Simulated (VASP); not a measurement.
# Ba2ScSnO5 (a cell with a defect) in VASP: notebook, part 2 of 2

VASP 6.6.1. The steps go on from the part before.

## Step 3: Single point, PBEsol, collinear spin

File INCAR:

```
SYSTEM = Ba2ScSnO5
ALGO = Normal
EDIFF = 1E-6
ENCUT = 520
GGA = PS
GGA_COMPAT = .False.
ISIF = 2
ISMEAR = -1
ISPIN = 2
ISYM = 0
LASPH = .True.
LCHARG = .False.
LMAXMIX = 4
LORBIT = 11
LREAL = .False.
LWAVE = .False.
MAGMOM = 0 0 1 0 0 0 0 0 0
NBANDS = 52
NELM = 200
PREC = Accurate
SIGMA = 0.05
```

File KPOINTS:

```
Automatic mesh
0
Gamma
  1 1 1
  0.25 0.25 0.25
```

File POSCAR:

```
Ba2ScSnO5
1.0
    8.2443890000      0.0000000000      0.0000000000
    0.0000000000      4.1221940000      0.0000000000
    0.0000000000      0.0000000000      4.1221940000
Ba Sc Sn O
2 1 1 5
Direct
    0.0004300000      0.0230500000      0.9488060000
    0.5202190000      0.0119500000      0.0134240000
    0.2375290000      0.5014230000      0.4753160000
    0.7464160000      0.4508030000      0.5135860000
    0.7571880000      0.5075870000      0.0245080000
    0.9934690000      0.5307950000      0.4955810000
    0.4968830000      0.5550890000      0.5351590000
    0.2638690000      0.9730420000      0.4579830000
    0.7720490000      0.0316860000      0.4788800000
```

Potentials or basis: VASP PAW PBE potentials, release 64 (Ba_sv, Sc_sv, Sn_d, O).

Launch:

```
cat potpaw_PBE.64/Ba_sv/POTCAR potpaw_PBE.64/Sc_sv/POTCAR potpaw_PBE.64/Sn_d/POTCAR potpaw_PBE.64/O/POTCAR > POTCAR
mpirun -np 1 vasp_std > vasp.out
```

Run time: 84 s. Hardware: 1 thread of Intel Xeon 8481C, shared host; peak memory 0.32 GiB.

It converged, with:

* Free energy: -61.8743 eV
* Pressure: 6.9 GPa
* Largest force: 9.368 eV/Å
* Band gap on the k mesh: 1.39 eV
* Net moment: 1.00 μB per cell
* Site moments: Ba +0.06, +0.03; Sc +0.34; Sn -0.00; O +0.01, -0.00, +0.00, -0.01 (each value once) μB
* Valence electrons inside the program's atomic spheres: Ba 7.95, 7.94; Sc 9.60; Sn 12.71; O 5.02, 5.01, 4.97, 4.98, 5.11

Forces on the atoms (eV/Å):
```
Ba  -0.014 -0.718  0.797
Ba  -0.780 -0.641 -0.067
Sc   1.290 -0.386  0.037
Sn  -0.794  9.311  0.656
O   -0.296  0.140 -1.433
O    0.609 -0.362  0.287
O    0.888 -1.047 -0.255
O   -0.988  1.720  0.074
O    0.086 -8.016 -0.096
```

Stress tensor (GPa, compression positive):
```
 0.95 -1.38  1.65
-1.38 17.48  0.17
 1.65  0.17  2.29
```

Levels at points of the mesh, in eV from the valence-band top:
Spin up:
| k point | band 36 | band 37 | band 38 | band 39 | band 40 | band 41 |
| --- | --- | --- | --- | --- | --- | --- |
| (0.25, 0.25, 0.25) | -2.44 | -2.00 | 0.00 | 2.34 | 2.61 | 2.74 |
Spin down:
```tsv
k point	band 35	band 36	band 37	band 38	band 39	band 40
(0.25, 0.25, 0.25)	-2.61	-2.43	-2.00	1.43	2.46	2.96
```

Caveat: the k points lie up to 0.76 Å⁻¹ apart; the PAW data sets were made with another functional, which shifts forces and pressure a little; spin-orbit coupling is left out, which moves the levels of the heavy elements.

## Step 4: Single point, PBEsol, collinear spin

File INCAR:

```
PREC = Accurate
ENCUT = 520
EDIFF = 1E-6
ISMEAR = -1
SIGMA = 0.05
LREAL = F
LASPH = T
NELM = 200
ALGO = Normal
ISIF = 2
LWAVE = F
LCHARG = F
ISPIN = 2
MAGMOM = 0 0 1 0 0 0 0 0 0
LORBIT = 11
LMAXMIX = 4
GGA = PS
NBANDS = 52
NELECT = 73.0
ISYM = 0
GGA_COMPAT = F
```

KPOINTS is that of step 3.

POSCAR is that of step 3.

Potentials or basis: VASP PAW PBE potentials, release 64 (Ba_sv, Sc_sv, Sn_d, O).

Launch:

```
cat potpaw_PBE.64/Ba_sv/POTCAR potpaw_PBE.64/Sc_sv/POTCAR potpaw_PBE.64/Sn_d/POTCAR potpaw_PBE.64/O/POTCAR > POTCAR
mpirun -np 1 vasp_std > vasp.out
```

OUTCAR:

```text
PREC = Accurate
   ENCUT = 520
   EDIFF = 1E-6
   ISMEAR = -1
   LREAL = F
   LASPH = T
   NELM = 200
   ISIF = 2
   ISPIN = 2
   LORBIT = 11
   GGA = PS
   NELECT = 73.0
   ISYM = 0

 ion  position               nearest neighbor table
   1  0.000  0.023  0.949-   9 2.70   6 2.76   6 2.81   5 2.85   9 2.88   5 2.94   8 2.98   8 3.03
                             6 3.03   6 3.08   4 3.27   3 3.39   3 3.50   3 3.52   4 3.59   3 3.63
   2  0.520  0.012  0.013-   7 2.73   8 2.80   5 2.83   9 2.83   5 2.85   7 2.87   7 2.99   9 3.03
                             7 3.11   8 3.12   4 3.32   4 3.32   4 3.62   4 3.62   3 3.62   3 3.67
   3  0.238  0.501  0.475-   8 1.96   6 2.02   7 2.16   8 2.19   1 3.39   1 3.50   1 3.52   2 3.62
                             1 3.63   2 3.67   2 3.80   2 3.84
   4  0.746  0.451  0.514-   9 1.75   5 2.03   6 2.06   7 2.10   5 2.12   9 2.41   1 3.27   2 3.32
[... 595 lines left out ...]
      6.36507      0.13062      1.97404         0.246374     -7.969371     -0.237730
 -----------------------------------------------------------------------------------
    total drift:                                0.000883     -0.000942     -0.000654

  FREE ENERGIE OF THE ION-ELECTRON SYSTEM (eV)
  ---------------------------------------------------
  free  energy   TOTEN  =       -69.5488219568 eV

  energy  without entropy=      -69.4959030026  energy(sigma->0) =      -69.52236248

 total charge

# of ion       s       p       d       tot
------------------------------------------
    1        1.997   5.575   0.259   7.831
    2        1.995   5.580   0.249   7.824
    3        2.187   6.208   1.005   9.400
    4        0.902   1.222  10.446  12.570
    5        1.558   3.383   0.000   4.941
    6        1.562   3.382   0.000   4.944
    7        1.563   3.328   0.000   4.890
    8        1.567   3.344   0.000   4.911
    9        1.567   3.464   0.000   5.030
--------------------------------------------------
tot         14.898  35.485  11.959  62.342

 magnetization (x)

# of ion       s       p       d       tot
------------------------------------------
    1       -0.001   0.005  -0.004  -0.000
    2       -0.001   0.008  -0.005   0.002
    3       -0.002  -0.003  -0.027  -0.032
    4       -0.008  -0.006   0.015   0.001
    5        0.002   0.163   0.000   0.165
    6        0.002   0.133   0.000   0.135
    7        0.004   0.222   0.000   0.226
    8        0.003   0.184   0.000   0.187
    9        0.002   0.150   0.000   0.152
--------------------------------------------------
tot          0.000   0.857  -0.021   0.836
```

stdout:

```text
POSCAR found type information on POSCAR BaScSnO
 POSCAR found :  4 types and       9 ions
 scaLAPACK will be used
 -----------------------------------------------------------------------------
|                                                                             |
|                                                                             |
|     You enforced a specific xc type in the INCAR file but a different       |
|     I HOPE YOU KNOW WHAT YOU ARE DOING!                                     |
|                                                                             |
 -----------------------------------------------------------------------------

 LDA part: xc-table for (Slater+PW92), standard interpolation
 POSCAR, INCAR and KPOINTS ok, starting setup
 FFT: planning ... GRIDC
 FFT: planning ... GRID_SOFT
 FFT: planning ... GRID
 WAVECAR not read
 entering main loop
 the old and the new charge density differ
 old charge density:    75.00000 new   73.00000
    0.210E+01
```

Run time: 1.8 min. Hardware: 1 thread of Intel Xeon (Emerald Rapids), shared host; peak memory 0.32 GiB.

What came out:

- Free energy: -69.5488 eV
- Largest force: 9.266 eV/Å
- Net moment: 1.00 μB per cell
- Site moments: Ba -0.00, +0.00; Sc -0.03; Sn +0.00; O +0.17, +0.14, +0.23, +0.19, +0.15 μB
- Valence electrons inside the program's atomic spheres: Ba 7.83, 7.82; Sc 9.40; Sn 12.57; O 4.94, 4.89, 4.91, 5.03 (each value once)

Forces on the atoms (eV/Å):
```
Ba  -1.108 -0.690  0.884
Ba   0.301 -0.574 -0.081
Sc   1.138 -0.154 -0.065
Sn  -0.732  9.208  0.726
O   -0.166  0.166 -1.356
O    1.769 -0.319  0.204
O   -0.543 -0.823 -0.088
O   -0.905  1.155  0.015
O    0.246 -7.969 -0.238
```

Caveat: the k points lie up to 0.76 Å⁻¹ apart; the cell carries a net charge on a neutralising background, which shifts energy and pressure; the cell is charged against a uniform background, so pressure and absolute levels hang on convention; the PAW data sets were made with another functional, which shifts forces and pressure a little; spin-orbit coupling is left out, which moves the levels of the heavy elements.
